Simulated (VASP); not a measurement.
A run of VASP 6.6.1 is set up as follows.

File INCAR:

```
ALGO = Normal
EDIFF = 1E-6
ENCUT = 500
GGA = PS
GGA_COMPAT = False
ISIF = 2
ISMEAR = 0
LASPH = True
LCHARG = False
LREAL = False
LWAVE = False
NBANDS = 26
NELM = 120
PREC = Accurate
SIGMA = 0.05
```

Contents of KPOINTS:

```
k-points
0
Gamma
  9 9 6
```

POSCAR

```
ZnS
1.0
    3.7814465092      0.0000000000      0.0000000000
   -1.8907232546      3.2748287400      0.0000000000
    0.0000000000      0.0000000000      6.2087146531
Zn S
2 2
Direct
    0.3275311763      0.6666666667      0.0054424479
    0.6724688237      0.3333333333      0.5054424479
    0.3191853083      0.6666666667      0.3795575521
    0.6808146917      0.3333333333      0.8795575521
```

Potentials or basis: VASP PAW PBE potentials, release 64 (Zn, S).

Launch:

```bash
$ cat potpaw_PBE.64/Zn/POTCAR potpaw_PBE.64/S/POTCAR > POTCAR
$ mpirun -np 1 vasp_std > vasp.out
```

**Question.** Predict the band gap on the k mesh.

**Answer.** 2.14 eV.

**Question.** What does it give for the largest force?

**Answer.** 0.533 eV/Å.

**Question.** What does it give for the pressure?

**Answer.** 0.5 GPa.

Stress tensor (GPa, compression positive):
```
0.67 1.95 0.00
1.95 0.40 0.00
0.00 0.00 0.34
```

Caveat: the cell differs from its parent crystal (atoms displaced along a vibrational mode); the PAW data sets were made with another functional, which shifts forces and pressure a little.

Run time: the PBEsol single point behind this (4 atoms in its input) took 2.1 min of wall time on one MPI rank of virtual AMD Turin. The host was shared, so the time is rough.
